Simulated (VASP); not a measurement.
## CdTe: single point with PBEsol

CdTe:

```xyz
2
Lattice="0.0000 3.2452 3.2452 3.2452 0.0000 3.2452 3.2452 3.2452 0.0000" Properties=species:S:1:pos:R:3 pbc="T T T"
Cd    0.0000    0.0000    0.0000
Te    1.6226    1.6226    1.6226
```

```json
{"Program": "VASP 6.6.1", "Task": "single point", "Functional": "PBEsol", "Potentials or basis": "VASP PAW PBE potentials, release 64 (Cd, Te)", "Cutoff": "500 eV", "k mesh": "10 × 10 × 10", "Occupations": "gaussian, width 0.02 eV", "Spin": "non-collinear spin, zero start, spin-orbit coupling", "Starting moments": "[[0.0, 0.0, 0.0], [0.0, 0.0, 0.0]] μB"}
```

```
Pressure                                              : 0.2 GPa
Net moment                                            : 0.00 μB per cell
Valence electrons inside the program's atomic spheres : Cd 10.32; Te 3.42
```

Moments on the atoms (μB; x, y, z):
```
Cd  0.00 0.00 0.00
Te  0.00 0.00 0.00
```

Wall time 8.2 min on 1 thread of Oxide Virtual Turin-like Processor (shared host), peak memory 0.48 GiB.

Caveat: the PAW data sets were made with another functional, which shifts forces and pressure a little.
